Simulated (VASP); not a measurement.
# SbP (F-43m) in VASP: a series of runs

SbP is run at these levels: r2SCAN; tasks: single point, relaxation of cell and atoms.

Program: VASP 6.6.1. These are calculated values, not measurements. Logs are shortened: lines on timing, memory, paths and dates and some standing lists are left out, and cuts for length are marked.

### Step 1. The cell of the first run

It takes space group F-43m (No. 216, cubic). Conventional cell: a = 6.296 Å, b = 6.296 Å, c = 6.296 Å, α = 90.00°, β = 90.00°, γ = 90.00°. Within 3.6 Å of Sb (site symmetry -43m) lie 4 P at 2.73 Å. P (site symmetry -43m) has 4 Sb at 2.73 Å within 3.6 Å.

### Step 2. Single point, r2SCAN

File POSCAR:

```
SbP
1.0
    0.0000000000      3.1478409162      3.1478409162
    3.1478409162      0.0000000000      3.1478409162
    3.1478409162      3.1478409162      0.0000000000
Sb P
1 1
Direct
    0.0000000000      0.0000000000      0.0000000000
    0.7500000000      0.7500000000      0.7500000000
```

File INCAR.step1:

```
PREC = Accurate ; ENCUT = 520
ISMEAR = 0 ; SIGMA = 0.1
LREAL = False ; LASPH = True
NELM = 60 ; NBANDS = 12
GGA = PE ; ALGO = Normal
EDIFF = 1E-4 ; LWAVE = True
LCHARG = False
```

File INCAR.step2:

```
PREC = Accurate ; ENCUT = 520
EDIFF = 1E-6 ; ISMEAR = 0
SIGMA = 0.1 ; LREAL = False
LASPH = True ; NELM = 60
ALGO = Normal ; ISIF = 2
LWAVE = False ; LCHARG = False
METAGGA = R2SCAN ; LMIXTAU = True
NBANDS = 12 ; ISTART = 1
```

File KPOINTS:

```
regular mesh
0
Gamma
  6 6 6
```

Potentials or basis: VASP PAW PBE potentials, release 64 (Sb, P).

Run with:

```bash
$ cat potpaw_PBE.64/Sb/POTCAR potpaw_PBE.64/P/POTCAR > POTCAR
$ cp INCAR.step1 INCAR
$ mpirun -np 1 vasp_std > vasp.out
$ cp INCAR.step2 INCAR
$ mpirun -np 1 vasp_std > vasp.out
```

OUTCAR:

```text
PREC = Accurate
   ENCUT = 520
   EDIFF = 1E-6
   ISMEAR = 0
   LREAL = False
   LASPH = True
   NELM = 60
   ISIF = 2
   METAGGA = R2SCAN
   ISTART = 1

 ion  position               nearest neighbor table
   1  0.000  0.000  0.000-   2 2.73   2 2.73   2 2.73   2 2.73
   2  0.750  0.750  0.750-   1 2.73   1 2.73   1 2.73   1 2.73

  LATTYP: Found a face centered cubic cell.
 ALAT       =     6.2956818324

  Lattice vectors:

 A1 = (   0.0000000000,   3.1478409162,   3.1478409162)
 A2 = (   3.1478409162,   0.0000000000,   3.1478409162)
 A3 = (   3.1478409162,   3.1478409162,   0.0000000000)

Analysis of symmetry for initial positions (statically):
=====================================================================
 Subroutine PRICEL returns:
 Original cell was already a primitive cell.

 Routine SETGRP: Setting up the symmetry group for a
 face centered cubic supercell.

 Subroutine GETGRP returns: Found 24 space group operations
 (whereof 24 operations were pure point group operations)
 out of a pool of 48 trial point group operations.

The static configuration has the point symmetry T_d .

Analysis of symmetry for dynamics (positions and initial velocities):
=====================================================================
 Subroutine PRICEL returns:
 Original cell was already a primitive cell.

 Routine SETGRP: Setting up the symmetry group for a
 face centered cubic supercell.

 Subroutine GETGRP returns: Found 24 space group operations
 (whereof 24 operations were pure point group operations)
 out of a pool of 48 trial point group operations.

The dynamic configuration has the point symmetry T_d .

 Subroutine INISYM returns: Found 24 space group operations
 (whereof 24 operations are pure point group operations),
 and found     1 'primitive' translations

----------------------------------------------------------------------------------------

                                     Primitive cell

  volume of cell :      62.3833

  direct lattice vectors                    reciprocal lattice vectors
     0.000000000  3.147840916  3.147840916    -0.158839031  0.158839031  0.158839031
     3.147840916  0.000000000  3.147840916     0.158839031 -0.158839031  0.158839031
     3.147840916  3.147840916  0.000000000     0.158839031  0.158839031 -0.158839031

  length of vectors
     4.451719316  4.451719316  4.451719316     0.275117271  0.275117271  0.275117271
[... 79 lines left out ...]
   ISYM   =      2    0-nonsym 1-usesym 2-fastsym
   POTIM  = 0.5000    time-step for ionic-motion
   TEBEG  =    0.0;   TEEND  =   0.0 temperature during run
   PSTRESS=    0.0 pullay stress
   NELECT =      10.0000    total number of electrons
   NUPDOWN=      -1.0000    fix difference up-down
   EMIN   =  10.00;   EMAX   =-10.00  energy-range for DOS
   EFERMI =   0.00;   METHOD = LEGACY
   ISMEAR =     0;   SIGMA  =   0.10  broadening in eV -4-tet -1-fermi 0-gaus
   EFERMI_NEDOS =   21; number of points for ismear=-14 and -15
   IALGO  =     38    algorithm
   IMIX   =      4    mixing-type and parameters
     AMIX     =   0.40;   BMIX     =  1.00
     AMIX_MAG =   1.60;   BMIX_MAG =  1.00
  volume/ion in A,a.u.               =      31.19       210.49
  Fermi-wavevector in a.u.,A,eV,Ry     =   0.889308  1.680548 10.760415  0.790868
  Thomas-Fermi vector in A             =   2.010851
   LORBIT       =      0    0 simple, 1 ext, 2 COOP (PROOUT), +10 PAW based schemes
   METAGGA = R2SCAN    functional components
   LHFCALC =     F    Hartree Fock is set to
   AEXX    =    0.0000 exact exchange contribution
   IVDW    =     0    specifies the selected vdW correction
   LEPSILON=     F    determine dielectric tensor
   LRPA    =     F    only Hartree local field effects (RPA)
 non-spin polarized calculation
 Gauss-broadening in eV      SIGMA  =   0.10
  energy-cutoff  :      520.00
  volume of cell :       62.38
 maximum number of plane-waves:      1694
 NGX is ok and might be reduce to    36

 number of electron      10.0000000 magnetization

 Free energy of the ion-electron system (eV)
  ---------------------------------------------------
  ext. energy  EPLUGINS =         0.00000000
  ---------------------------------------------------
  free energy    TOTEN  =       -33.57521125 eV

  energy without entropy =      -33.57180979  energy(sigma->0) =      -33.57351052

 E-fermi :   4.7217     XC(G=0):  -8.9517

 val. band max:        4.6375924445   @ k =  -0.3333   0.3333   0.1667
 cond. band min:       4.9850837544   @ k =  -0.3333   0.5000   0.1667
 fundamental gap:      0.3474913099
 Fermi energy:         4.7216921519

 k-point     1 :       0.0000    0.0000    0.0000
  band No.  band energies     occupation
      1      -8.7989      2.00000
      2      -0.3116      2.00000
      3       2.2220      2.00000
      4       2.2220      2.00000
      5       2.2220      2.00000
      6       5.1516      0.00000
      7       5.1516      0.00000
      8       5.1516      0.00000
      9       9.7585      0.00000
     10      11.7509      0.00000
     11      11.7509      0.00000
     12      13.6720      0.00000
[... 211 lines left out ...]
 k-point    16 :      -0.3333    0.5000    0.1667
  band No.  band energies     occupation
      1      -6.3481      2.00000
      2      -5.4774      2.00000
      3      -0.0357      2.00000
      4      -0.0039      2.00000
      5       4.9851      0.00020
      6       5.1563      0.00000
      7       7.9073      0.00000
      8       8.4835      0.00000
      9      10.9252      0.00000
     10      12.2278      0.00000
     11      13.9206      0.00000
     12      13.9599      0.00000

------------------------ aborting loop because EDIFF is reached ----------------------------------------

  FORCE on cell =-STRESS in cart. coord.  units (eV):
  Direction    XX          YY          ZZ          XY          YZ          ZX
  --------------------------------------------------------------------------------------
  -------------------------------------------------------------------------------------
  Total        0.0235514      0.0235514      0.0235514      0.0000000     -0.0000000      0.0000000
  in kB        0.6048669      0.6048669      0.6048669      0.0000000     -0.0000000      0.0000000
  external PRESSURE =       0.6048669 kB  Pullay stress =       0.0000000 kB

 VOLUME and BASIS-vectors are now :
 -----------------------------------------------------------------------------
  energy-cutoff  :      520.00
  volume of cell :       62.38
      direct lattice vectors                 reciprocal lattice vectors
     0.000000000  3.147840916  3.147840916    -0.158839031  0.158839031  0.158839031
     3.147840916  0.000000000  3.147840916     0.158839031 -0.158839031  0.158839031
     3.147840916  3.147840916  0.000000000     0.158839031  0.158839031 -0.158839031

 POSITION                                       TOTAL-FORCE (eV/Angst)
 -----------------------------------------------------------------------------------
      0.00000      0.00000      0.00000         0.000000     -0.000000     -0.000000
      4.72176      4.72176      4.72176        -0.000000      0.000000      0.000000
 -----------------------------------------------------------------------------------
    total drift:                               -0.000000     -0.000000     -0.000000

  FREE ENERGIE OF THE ION-ELECTRON SYSTEM (eV)
  ---------------------------------------------------
  free  energy   TOTEN  =       -33.5752112543 eV

  energy  without entropy=      -33.5718097860  energy(sigma->0) =      -33.57351052
```

OUTCAR.step1:

```text
PREC = Accurate
   ENCUT = 520
   ISMEAR = 0
   LREAL = False
   LASPH = True
[... 451 lines left out ...]
      0.00000      0.00000      0.00000         0.000000      0.000000      0.000000
      4.72176      4.72176      4.72176        -0.000000     -0.000000     -0.000000
 -----------------------------------------------------------------------------------
    total drift:                               -0.000000     -0.000000     -0.000000

  FREE ENERGIE OF THE ION-ELECTRON SYSTEM (eV)
  ---------------------------------------------------
  free  energy   TOTEN  =        -8.6151327916 eV

  energy  without entropy=       -8.6116433075  energy(sigma->0) =       -8.61338805
```

Wall time 98 s (1 thread of Intel Xeon 8259CL, shared host); peak memory 0.22 GiB.

Results:

* Free energy: -33.5752 eV
* Pressure: 0.1 GPa
* Band gap on the k mesh: zero (bands 5 and 6 overlap by 0.95 eV)

Caveat: the PAW data sets were made with another functional, which shifts forces and pressure a little; spin-orbit coupling is left out, which moves the levels of the heavy elements.

### Step 3. Relaxation of cell and atoms, r2SCAN

This run uses another cell than the first one, of 25.19 Å³/atom.

File POSCAR:

```
SbP
1.0
    0.0000000000      2.9312865757      2.9312865757
    2.9312865757      0.0000000000      2.9312865757
    2.9312865757      2.9312865757      0.0000000000
Sb P
1 1
Direct
    0.0000000000      0.0000000000      0.0000000000
    0.7500000000      0.7500000000      0.7500000000
```

File INCAR.step1:

```
PREC = Accurate ; ENCUT = 600
ISMEAR = 0 ; SIGMA = 0.1
LREAL = F ; LASPH = T
NELM = 100 ; GGA = PE
ALGO = Normal ; EDIFF = 1E-4
LWAVE = T ; LCHARG = F
```

File INCAR.step2:

```
PREC = Accurate ; ENCUT = 600
EDIFF = 1E-7 ; ISMEAR = 0
SIGMA = 0.1 ; LREAL = F
LASPH = T ; NELM = 100
ALGO = Normal ; ISIF = 3
LWAVE = F ; LCHARG = F
METAGGA = R2SCAN ; LMIXTAU = T
IBRION = 2 ; NSW = 90
EDIFFG = -0.04 ; ISTART = 1
```

File KPOINTS:

```
Automatic mesh
0
Gamma
  6 6 6
```

Potentials or basis: VASP PAW PBE potentials, release 64 (Sb, P).

Run with:

```bash
$ cat potpaw_PBE.64/Sb/POTCAR potpaw_PBE.64/P/POTCAR > POTCAR
$ cp INCAR.step1 INCAR
$ mpirun -np 1 vasp_std > vasp.out
$ cp INCAR.step2 INCAR
$ mpirun -np 1 vasp_std > vasp.out
```

Run time: 4.4 min. Hardware: 1 thread of Intel Xeon 8259CL, shared host; peak memory 0.23 GiB.

The run converged. Its results:

| Quantity | Value |
| --- | --- |
| Free energy | -33.5746 eV |
| Relaxed volume | 31.30 Å³/atom |
| Relaxed cell | a = 4.457 Å, b = 4.457 Å, c = 4.457 Å, α = 60.00°, β = 60.00°, γ = 60.00° |
| Space group after relaxing (to 0.1 Å) | F-43m (No. 216) |
| Energy gained by relaxing | 234.8 meV/atom |
| Ionic steps | 3 |
| Pressure after relaxing | -0.1 GPa |
| Band gap on the k mesh | zero (bands 5 and 6 overlap by 0.94 eV) |

The path:
```
step  energy change (eV)  largest force (eV/Å)  pressure (GPa)  volume (Å³)
   1              0.0000                0.0000           14.09        50.37
   2             -0.4021                0.0000           -3.45        68.31
   3             -0.4697                0.0000           -0.10        62.60
```

Final structure:
```cif
data_structure
_symmetry_space_group_name_H-M 'P 1'
_symmetry_Int_Tables_number 1
_cell_length_a 4.4568
_cell_length_b 4.4568
_cell_length_c 4.4568
_cell_angle_alpha 60.000
_cell_angle_beta 60.000
_cell_angle_gamma 60.000
_cell_volume 62.60
loop_
_atom_site_label
_atom_site_type_symbol
_atom_site_fract_x
_atom_site_fract_y
_atom_site_fract_z
_atom_site_occupancy
Sb1 Sb 0.00000 0.00000 0.00000 1
P1 P 0.75000 0.75000 0.75000 1
```

Levels at points of the mesh, in eV from the Fermi level:
| k point | band 3 | band 4 | band 5 | band 6 | band 7 | band 8 |
| --- | --- | --- | --- | --- | --- | --- |
| (0.00, 0.00, 0.00) | -2.49 | -2.49 | -2.49 | 0.44 | 0.44 | 0.44 |
| (0.50, 0.00, 0.00) | -3.38 | -3.38 | -2.53 | 1.61 | 1.61 | 4.34 |
| (0.50, 0.50, 0.00) | -4.42 | -4.42 | -0.80 | -0.68 | 4.84 | 4.84 |

Caveat: the volume moved by over 15 % at a fixed basis, so the end points are rough; the PAW data sets were made with another functional, which shifts forces and pressure a little; spin-orbit coupling is left out, which moves the levels of the heavy elements.

The gap in the log of VASP goes by the Fermi energy; the results here count the filled bands.